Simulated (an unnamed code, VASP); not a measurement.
One calculation of Se, two programs

```
Se
1.0
     6.53522    0.00000    0.00000
    -3.26761    5.65967    0.00000
     0.00000    0.00000    2.38199
Se
3
Direct
  0.00000 0.00000 0.00000
  0.33333 0.66667 0.50000
  0.66667 0.33333 0.50000
```

Alike in both runs: functional r2SCAN; k mesh 7 × 7 × 10; occupations fermi-dirac, width 0.1 eV; no spin polarisation.

The unnamed code relaxed the structure, and its values are those at the end. VASP's run is a single point on that final structure, the one shown.

|  | VASP | unnamed code |
| --- | --- | --- |
| version | VASP 6.6.1 | unnamed code |
| potentials or method | VASP PAW PBE potentials, release 64 (Se) | plane waves (500 eV) with PAW, scalar-relativistic |
| plane-wave cutoff (eV) | 520 | 500 |
| valence electrons in the cell | 18 | 48 |

The unnamed code gave:

* pressure (GPa): 0.0

Q: Which values does VASP return?

A: Pressure (GPa): -0.1.

VASP's potentials were made for PBE, not for r2SCAN. VASP's potentials hold 18 valence electrons a cell and the unnamed code's 48, so a difference there can come from the potentials and not from the codes.

Time and hardware:

|  | unnamed code | VASP |
| --- | --- | --- |
| wall time | 293 s | not given |
| run on | 1 thread | 1 core |
| processor | Intel Xeon Platinum 8259CL (Skylake/Cascade Lake) | Intel Xeon Platinum 8488C (Sapphire Rapids) |
| launch command | `dft run input.yaml --threads 1 --pin off --max-ram 3584MiB --backend cpu --events-out ev --progress --plain --runs-dir out` | `mpirun -np 1 vasp_std > vasp.out` |

Each time is that of a single run on a shared host, so it is rough. The unnamed code's time covers its whole relaxation, of 22 steps. The unnamed code was a development build.
